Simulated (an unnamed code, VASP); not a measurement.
Two plane-wave programs on As

```
As
1.0
    -2.97100    2.60398    1.36597
     2.60398   -2.97100    1.36597
     2.92295    2.92295   -2.03817
As
2
Cartesian
  2.4878 -2.8548 1.3660
  0.0004 2.5555 0.3469
```

Alike in both runs: task single point; functional LDA; k mesh 16 × 16 × 10; occupations fermi-dirac, width 0.1 eV; no spin polarisation.

|  | VASP | unnamed code |
| --- | --- | --- |
| version | VASP 6.6.1 | unnamed code |
| potentials or method | VASP PAW LDA potentials, release 64 (As), cutoff 520 eV | plane waves (420 eV) with PAW, scalar-relativistic |
| valence electrons in the cell | 10 | 30 |

|  | VASP | unnamed code | unnamed code less VASP |
| --- | --- | --- | --- |
| pressure (GPa) | 0.5 | 0.0 | -0.45 |
| traceless stress, the component that is largest in VASP (GPa) | 0.40 | 0.56 | +0.155 |

LDA's correlation is that of Perdew and Zunger in VASP and of Perdew and Wang (1992) in the unnamed code. VASP's potentials hold 10 valence electrons a cell and the unnamed code's 30, so a difference there can come from the potentials and not from the codes.

Time and hardware:

|  | VASP | unnamed code |
| --- | --- | --- |
| wall time | not given | 23 s |
| run on | 1 core | 2 threads |
| processor | Intel Xeon 6975P-C (Granite Rapids) | Arm Neoverse V1 |
| launch command | `mpirun -np 1 vasp_std > vasp.out` | not recorded |

Each run was timed once on a host shared with other jobs, which can slow it. A time includes anything else that the run computed. The unnamed code was a development build.
